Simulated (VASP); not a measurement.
# AlCr2C (P4/mmm) in VASP: further runs

The runs below take AlCr2C through single point, relaxation of cell and atoms, with PBE.

All numbers are computed with VASP 6.6.1; they aren't measurements. Logs are shortened: lines on timing, memory, paths and dates and some standing lists are left out, and cuts for length are marked.

**1. The cell of the first run**

Symmetry: P4/mmm, No. 123, tetragonal system. The conventional cell has a = 3.814 Å, b = 3.814 Å, c = 3.550 Å, α = 90.00°, β = 90.00°, γ = 90.00°. Al (site symmetry 4/mmm) has 8 Cr at 2.61 Å and 8 C at 3.23 Å within 3.4 Å. Within 2.5 Å of Cr (site symmetry mmm) lie 2 C at 1.91 Å. C (site symmetry 4/mmm) has 4 Cr at 1.91 Å within 2.5 Å.

The cell was generated, and may not be a known phase.

**2. Single point, PBE**

INCAR reads:

```
PREC = Accurate
ENCUT = 520
EDIFF = 1E-7
ISMEAR = 0
SIGMA = 0.1
LREAL = False
LASPH = True
NELM = 60
ALGO = Normal
ISIF = 2
LWAVE = False
LCHARG = False
GGA = PE
NBANDS = 24
```

KPOINTS reads:

```
regular mesh
0
Gamma
  4 4 6
```

POSCAR reads:

```
AlCr2C
1.0
    3.8137253396      0.0000000000      0.0000000000
    0.0000000000      3.8137253396      0.0000000000
    0.0000000000      0.0000000000      3.5496378062
Al Cr C
1 2 1
Direct
    0.5000000000      0.5000000000      0.0000000000
    0.5000000000      0.0000000000      0.5000000000
    0.0000000000      0.5000000000      0.5000000000
    0.0000000000      0.0000000000      0.5000000000
```

Potentials or basis: VASP PAW PBE potentials, release 64 (Al, Cr_pv, C).

Command:

```
cat potpaw_PBE.64/Al/POTCAR potpaw_PBE.64/Cr_pv/POTCAR potpaw_PBE.64/C/POTCAR > POTCAR
mpirun -np 1 vasp_std > vasp.out
```

OUTCAR:

```text
PREC = Accurate
   ENCUT = 520
   EDIFF = 1E-7
   ISMEAR = 0
   LREAL = False
   LASPH = True
   NELM = 60
   ISIF = 2
   GGA = PE

 ion  position               nearest neighbor table
   1  0.500  0.500  0.000-   2 2.61   3 2.61   2 2.61   3 2.61   2 2.61   2 2.61   3 2.61   3 2.61

   2  0.500  0.000  0.500-   4 1.91   4 1.91   1 2.61   1 2.61   1 2.61   1 2.61   3 2.70   3 2.70
                             3 2.70   3 2.70
   3  0.000  0.500  0.500-   4 1.91   4 1.91   1 2.61   1 2.61   1 2.61   1 2.61   2 2.70   2 2.70
                             2 2.70   2 2.70
   4  0.000  0.000  0.500-   2 1.91   3 1.91   3 1.91   2 1.91

  LATTYP: Found a simple tetragonal cell.
 ALAT       =     3.8137253396
 C/A-ratio  =     0.9307533947

  Lattice vectors:

 A1 = (   3.8137253396,   0.0000000000,   0.0000000000)
 A2 = (   0.0000000000,   3.8137253396,   0.0000000000)
 A3 = (   0.0000000000,   0.0000000000,   3.5496378062)

Analysis of symmetry for initial positions (statically):
=====================================================================
 Subroutine PRICEL returns:
 Original cell was already a primitive cell.

 Routine SETGRP: Setting up the symmetry group for a
 simple tetragonal supercell.

 Subroutine GETGRP returns: Found 16 space group operations
 (whereof 16 operations were pure point group operations)
 out of a pool of 16 trial point group operations.

The static configuration has the point symmetry D_4h.

Analysis of symmetry for dynamics (positions and initial velocities):
=====================================================================
 Subroutine PRICEL returns:
 Original cell was already a primitive cell.

 Routine SETGRP: Setting up the symmetry group for a
 simple tetragonal supercell.

 Subroutine GETGRP returns: Found 16 space group operations
 (whereof 16 operations were pure point group operations)
 out of a pool of 16 trial point group operations.

The dynamic configuration has the point symmetry D_4h.

 Subroutine INISYM returns: Found 16 space group operations
 (whereof 16 operations are pure point group operations),
 and found     1 'primitive' translations

----------------------------------------------------------------------------------------

                                     Primitive cell

  volume of cell :      51.6277

  direct lattice vectors                    reciprocal lattice vectors
     3.813725340  0.000000000  0.000000000     0.262210807  0.000000000  0.000000000
     0.000000000  3.813725340  0.000000000     0.000000000  0.262210807  0.000000000
     0.000000000  0.000000000  3.549637806     0.000000000  0.000000000  0.281718884

  length of vectors
     3.813725340  3.813725340  3.549637806     0.262210807  0.262210807  0.281718884

  position of ions in fractional coordinates (direct lattice)
     0.500000000  0.500000000  0.000000000
     0.500000000  0.000000000  0.500000000
     0.000000000  0.500000000  0.500000000
     0.000000000  0.000000000  0.500000000

  ion indices of the primitive-cell ions
   primitive index   ion index
                 1           1
                 2           2
                 3           3
                 4           4

----------------------------------------------------------------------------------------

 KPOINTS: regular mesh

Automatic generation of k-mesh.
 Grid dimensions read from file:
 generate k-points for:    4    4    6

 Generating k-lattice:

  Cartesian coordinates                     Fractional coordinates (reciprocal lattice)
     0.065552702  0.000000000  0.000000000     0.250000000  0.000000000  0.000000000
     0.000000000  0.065552702  0.000000000     0.000000000  0.250000000  0.000000000
     0.000000000  0.000000000  0.046953147     0.000000000  0.000000000  0.166666667

  Length of vectors
     0.065552702  0.065552702  0.046953147

  Shift w.r.t. Gamma in fractional coordinates (k-lattice)
     0.000000000  0.000000000  0.000000000

 Subroutine IBZKPT returns following result:
 ===========================================

 Found     24 irreducible k-points:

 Following reciprocal coordinates:
            Coordinates               Weight
  0.000000  0.000000  0.000000      1.000000
  0.250000  0.000000  0.000000      4.000000
  0.500000  0.000000  0.000000      2.000000
  0.250000  0.250000  0.000000      4.000000
  0.500000  0.250000  0.000000      4.000000
  0.500000  0.500000  0.000000      1.000000
[... 16 lines left out ...]
  0.500000  0.250000  0.500000      4.000000
  0.500000  0.500000  0.500000      1.000000
   k-points           NKPTS =     24   k-points in BZ     NKDIM =     24   number of bands    NBANDS=     24
   number of dos      NEDOS =    301   number of ions     NIONS =      4
   total plane-waves  NPLWV =  21952
   dimension x,y,z NGX =    28 NGY =   28 NGZ =   28
   dimension x,y,z NGXF=    56 NGYF=   56 NGZF=   56
   ions per type =               1   2   1
   NGX,Y,Z   is equivalent  to a cutoff of  12.21, 12.21, 13.11 a.u.
   NGXF,Y,Z  is equivalent  to a cutoff of  24.41, 24.41, 26.23 a.u.
 SYSTEM =  unknown system
   PREC   = accura    normal or accurate (medium, high low for compatibility)
   ISTART =      0    job   : 0-new  1-cont  2-samecut
   ICHARG =      2    charge: 1-file 2-atom 10-const
   ISPIN  =      1    spin polarized calculation?
   LNONCOLLINEAR =      F non collinear calculations
   LSORBIT =      F    spin-orbit coupling
   LASPH  =      T    aspherical Exc in radial PAW
   ENCUT  =  520.0 eV  38.22 Ry    6.18 a.u.   7.09  7.09  6.60*2*pi/ulx,y,z
   NELM   =     60;   NELMIN=  2; NELMDL= -5     # of ELM steps
   EDIFF  = 0.1E-06   stopping-criterion for ELM
   LREAL  =      F    real-space projection
   EDIFFG = 0.1E-05   stopping-criterion for IOM
   NSW    =      0    number of steps for IOM
   IBRION =     -1    ionic relax: 0-MD 1-quasi-New 2-CG
   NFREE  =      0    steps in history (QN), initial steepest desc. (CG)
   ISIF   =      2    stress and relaxation
   ISYM   =      2    0-nonsym 1-usesym 2-fastsym
   POTIM  = 0.5000    time-step for ionic-motion
   TEBEG  =    0.0;   TEEND  =   0.0 temperature during run
   PSTRESS=    0.0 pullay stress
   NELECT =      31.0000    total number of electrons
   NUPDOWN=      -1.0000    fix difference up-down
   EMIN   =  10.00;   EMAX   =-10.00  energy-range for DOS
   EFERMI =   0.00;   METHOD = LEGACY
   ISMEAR =     0;   SIGMA  =   0.10  broadening in eV -4-tet -1-fermi 0-gaus
   EFERMI_NEDOS =   21; number of points for ismear=-14 and -15
   IALGO  =     38    algorithm
   IMIX   =      4    mixing-type and parameters
     AMIX     =   0.40;   BMIX     =  1.00
     AMIX_MAG =   1.60;   BMIX_MAG =  1.00
  volume/ion in A,a.u.               =      12.91        87.10
  Fermi-wavevector in a.u.,A,eV,Ry     =   1.381130  2.609957 25.953372  1.907519
  Thomas-Fermi vector in A             =   2.505943
   LORBIT       =      0    0 simple, 1 ext, 2 COOP (PROOUT), +10 PAW based schemes
   GGA     = PE    functional components
   LHFCALC =     F    Hartree Fock is set to
   AEXX    =    0.0000 exact exchange contribution
   IVDW    =     0    specifies the selected vdW correction
   LEPSILON=     F    determine dielectric tensor
   LRPA    =     F    only Hartree local field effects (RPA)
 non-spin polarized calculation
 Gauss-broadening in eV      SIGMA  =   0.10
  energy-cutoff  :      520.00
  volume of cell :       51.63
 maximum number of plane-waves:      1410
   NGX = 15   NGY = 15   NGZ = 13

 number of electron      30.9999958 magnetization

 Free energy of the ion-electron system (eV)
  ---------------------------------------------------
  ext. energy  EPLUGINS =         0.00000000
  ---------------------------------------------------
  free energy    TOTEN  =       -30.28084549 eV

  energy without entropy =      -30.25724670  energy(sigma->0) =      -30.26904609

 E-fermi :   7.2779     XC(G=0): -11.5971

 val. band max:        7.2767331518   @ k =   0.2500   0.2500   0.0000
 cond. band min:       7.3106499927   @ k =   0.2500   0.2500   0.5000
 fundamental gap:      0.0339168409
 Fermi energy:         7.2778636109

 k-point     1 :       0.0000    0.0000    0.0000
  band No.  band energies     occupation
      1     -35.6711      2.00000
      2     -35.6154      2.00000
      3     -35.6154      2.00000
      4     -35.6121      2.00000
      5     -35.3052      2.00000
      6     -35.3052      2.00000
[... 16 lines left out ...]
     23      12.3658      0.00000
     24      12.4478      0.00000

 k-point     2 :       0.2500    0.0000    0.0000
  band No.  band energies     occupation
      1     -35.6622      2.00000
      2     -35.6205      2.00000
      3     -35.5875      2.00000
      4     -35.5852      2.00000
      5     -35.3394      2.00000
      6     -35.3359      2.00000
[... 16 lines left out ...]
     23      12.7818      0.00000
     24      13.1088      0.00000

 k-point     3 :       0.5000    0.0000    0.0000
  band No.  band energies     occupation
      1     -35.6414      2.00000
      2     -35.6408      2.00000
      3     -35.5487      2.00000
      4     -35.5446      2.00000
      5     -35.3845      2.00000
      6     -35.3770      2.00000
[... 16 lines left out ...]
     23      13.0180      0.00000
     24      13.6315      0.00000

 k-point     4 :       0.2500    0.2500    0.0000
  band No.  band energies     occupation
      1     -35.6588      2.00000
      2     -35.6558      2.00000
      3     -35.6263      2.00000
      4     -35.4785      2.00000
      5     -35.4366      2.00000
      6     -35.2782      2.00000
[... 16 lines left out ...]
     23      13.7008      0.00000
     24      14.0762      0.00000

 k-point     5 :       0.5000    0.2500    0.0000
  band No.  band energies     occupation
      1     -35.6768      2.00000
      2     -35.6409      2.00000
      3     -35.6407      2.00000
      4     -35.4908      2.00000
      5     -35.4162      2.00000
      6     -35.2724      2.00000
[... 16 lines left out ...]
     23      14.2049      0.00000
     24      14.7738      0.00000

 k-point     6 :       0.5000    0.5000    0.0000
  band No.  band energies     occupation
      1     -35.7306      2.00000
      2     -35.6405      2.00000
      3     -35.6405      2.00000
      4     -35.5368      2.00000
      5     -35.3621      2.00000
      6     -35.2280      2.00000
[... 16 lines left out ...]
     23      14.8026      0.00000
     24      14.8026      0.00000
[... 379 lines left out ...]
 k-point    21 :       0.5000    0.0000    0.5000
  band No.  band energies     occupation
      1     -35.6548      2.00000
      2     -35.6548      2.00000
      3     -35.5475      2.00000
      4     -35.5435      2.00000
      5     -35.3828      2.00000
      6     -35.3759      2.00000
[... 16 lines left out ...]
     23      14.7342      0.00000
     24      14.7715      0.00000

 k-point    22 :       0.2500    0.2500    0.5000
  band No.  band energies     occupation
      1     -35.6704      2.00000
      2     -35.6573      2.00000
      3     -35.6392      2.00000
      4     -35.4775      2.00000
      5     -35.4349      2.00000
      6     -35.2773      2.00000
[... 16 lines left out ...]
     23      12.9102      0.00000
     24      13.4928      0.00000

 k-point    23 :       0.5000    0.2500    0.5000
  band No.  band energies     occupation
      1     -35.6753      2.00000
      2     -35.6544      2.00000
      3     -35.6543      2.00000
      4     -35.4886      2.00000
      5     -35.4154      2.00000
      6     -35.2714      2.00000
[... 16 lines left out ...]
     23      12.3903      0.00000
     24      12.5674      0.00000

 k-point    24 :       0.5000    0.5000    0.5000
  band No.  band energies     occupation
      1     -35.7289      2.00000
      2     -35.6539      2.00000
      3     -35.6539      2.00000
      4     -35.5343      2.00000
      5     -35.3614      2.00000
      6     -35.2271      2.00000
[... 16 lines left out ...]
     23      11.4196      0.00000
     24      11.5572      0.00000

------------------------ aborting loop because EDIFF is reached ----------------------------------------

  FORCE on cell =-STRESS in cart. coord.  units (eV):
  Direction    XX          YY          ZZ          XY          YZ          ZX
  --------------------------------------------------------------------------------------
  -------------------------------------------------------------------------------------
  Total        0.0879058      0.0879058     -0.0833899      0.0000000      0.0000000      0.0000000
  in kB        2.7280069      2.7280069     -2.5878618      0.0000000      0.0000000      0.0000000
  external PRESSURE =       0.9560507 kB  Pullay stress =       0.0000000 kB

 VOLUME and BASIS-vectors are now :
 -----------------------------------------------------------------------------
  energy-cutoff  :      520.00
  volume of cell :       51.63
      direct lattice vectors                 reciprocal lattice vectors
     3.813725340  0.000000000  0.000000000     0.262210807  0.000000000  0.000000000
     0.000000000  3.813725340  0.000000000     0.000000000  0.262210807  0.000000000
     0.000000000  0.000000000  3.549637806     0.000000000  0.000000000  0.281718884

 POSITION                                       TOTAL-FORCE (eV/Angst)
 -----------------------------------------------------------------------------------
      1.90686      1.90686      0.00000         0.000000      0.000000      0.000000
      1.90686      0.00000      1.77482         0.000000      0.000000      0.000000
      0.00000      1.90686      1.77482         0.000000      0.000000      0.000000
      0.00000      0.00000      1.77482         0.000000      0.000000      0.000000
 -----------------------------------------------------------------------------------
    total drift:                                0.000000      0.000000      0.000000

  FREE ENERGIE OF THE ION-ELECTRON SYSTEM (eV)
  ---------------------------------------------------
  free  energy   TOTEN  =       -30.2808454859 eV

  energy  without entropy=      -30.2572466972  energy(sigma->0) =      -30.26904609
```

Wall time 63 s (1 thread of Intel Xeon 8259CL, shared host); peak memory 0.17 GiB.

Results:

| Property | Result |
| --- | --- |
| Free energy | -30.2808 eV |
| Pressure | 0.1 GPa |
| Band gap on the k mesh | zero (an odd number of electrons rules out a gap without spin polarisation) |

Stress tensor (GPa, compression positive):
```
 0.27  0.00  0.00
 0.00  0.27  0.00
 0.00  0.00 -0.26
```

Levels at points of the mesh, in eV from the Fermi level:
```csv
k point,band 14,band 15,band 16,band 17,band 18,band 19
"(0.00, 0.00, 0.00)",-0.77,-0.53,-0.42,0.81,0.81,1.24
"(0.50, 0.00, 0.00)",-0.94,-0.94,-0.14,0.12,0.29,3.22
"(0.50, 0.50, 0.00)",-1.87,-0.37,-0.37,0.98,1.09,2.85
"(0.00, 0.00, 0.50)",-0.68,0.45,0.57,0.57,0.86,1.16
"(0.50, 0.00, 0.50)",-0.55,-0.41,0.33,0.80,0.92,1.52
"(0.50, 0.50, 0.50)",-0.61,-0.15,-0.15,0.72,0.91,0.91
```

Caveat: the k points lie up to 0.41 Å⁻¹ apart, too coarse for converged energies and pressures of a metal; the run has no spin polarisation. Spin polarisation is off, so any magnetic state and its effect on volume and gap are missing.

**3. Relaxation of cell and atoms, PBE**

INCAR reads:

```
SYSTEM = AlCr2C
PREC = Accurate ; ENCUT = 600
EDIFF = 1E-6 ; ISMEAR = 0
SIGMA = 0.1 ; LREAL = .FALSE.
LASPH = .TRUE. ; NELM = 100
ALGO = Normal ; ISIF = 3
LWAVE = .FALSE. ; LCHARG = .FALSE.
GGA = PE ; IBRION = 2
NSW = 90 ; EDIFFG = -0.04
```

KPOINTS reads:

```
Automatic mesh
0
G
  4 4 6
  0 0 0
```

POSCAR reads:

```
AlCr2C
1.0
    3.8112776865      0.0000000000      0.0000000000
    0.0000000000      3.8112776865      0.0000000000
    0.0000000000      0.0000000000      3.5529629558
Al Cr C
1 2 1
Direct
    0.5000000000      0.5000000000      0.0000000000
    0.5000000000      0.0000000000      0.5000000000
    0.0000000000      0.5000000000      0.5000000000
    0.0000000000      0.0000000000      0.5000000000
```

Potentials or basis: VASP PAW PBE potentials, release 64 (Al, Cr_pv, C).

Command:

```
cat potpaw_PBE.64/Al/POTCAR potpaw_PBE.64/Cr_pv/POTCAR potpaw_PBE.64/C/POTCAR > POTCAR
mpirun -np 1 vasp_std > vasp.out
```

It took 1.8 min on 1 thread of Intel Xeon 8259CL, shared host; peak memory 0.18 GiB.

It converged, with:

```yaml
Free_energy: -30.2815 eV
Relaxed_volume: 12.92 Å³/atom
Relaxed_cell: a = 3.816 Å, b = 3.816 Å, c = 3.551 Å, α = 90.00°, β = 90.00°, γ = 90.00°
Space_group_after_relaxing_to_0.1_Å: P4/mmm (No. 123)
Energy_gained_by_relaxing: 0.1 meV/atom
Ionic_steps: 3
Pressure_after_relaxing: -0.2 GPa
Band_gap_on_the_k_mesh: zero (an odd number of electrons rules out a gap without spin polarisation)
```

Stress tensor (GPa, compression positive):
```
-0.07  0.00  0.00
 0.00 -0.07  0.00
 0.00  0.00 -0.39
```

The path:
```
step  energy change (eV)  largest force (eV/Å)  pressure (GPa)  volume (Å³)
   1              0.0000                0.0000            0.26        51.61
   2             -0.0001                0.0000           -0.57        51.77
   3             -0.0002                0.0000           -0.18        51.70
```

Final structure:
```yaml
crystal:
  lattice:
    - [3.81558, 0.00000, 0.00000]
    - [0.00000, 3.81558, 0.00000]
    - [0.00000, 0.00000, 3.55081]
  atoms:
    - { symbol: Al, position: [0.50000, 0.50000, 0.00000] }
    - { symbol: Cr, position: [0.50000, 0.00000, 0.50000] }
    - { symbol: Cr, position: [0.00000, 0.50000, 0.50000] }
    - { symbol: C, position: [0.00000, 0.00000, 0.50000] }
```

Levels at points of the mesh, in eV from the Fermi level:
```
           k point  band 12  band 13  band 14  band 15  band 16  band 17  band 18  band 19
(0.00, 0.00, 0.00)    -1.42    -0.77    -0.77    -0.53    -0.42     0.81     0.81     1.24
(0.50, 0.00, 0.00)    -2.09    -1.08    -0.94    -0.93    -0.14     0.12     0.29     3.21
(0.50, 0.50, 0.00)    -2.34    -2.34    -1.86    -0.37    -0.37     0.98     1.09     2.85
(0.00, 0.00, 0.50)    -1.81    -0.68    -0.68     0.45     0.57     0.57     0.86     1.16
(0.50, 0.00, 0.50)    -2.43    -1.05    -0.55    -0.41     0.33     0.80     0.92     1.56
(0.50, 0.50, 0.50)    -1.37    -0.61    -0.61    -0.15    -0.15     0.72     0.91     0.91
```

Caveat: the k points lie up to 0.41 Å⁻¹ apart in the final cell, too coarse for converged energies and pressures of a metal; the run has no spin polarisation. Spin polarisation is off, so any magnetic state and its effect on volume and gap are missing.

The gap in the log of VASP goes by the Fermi energy; the results here count the filled bands.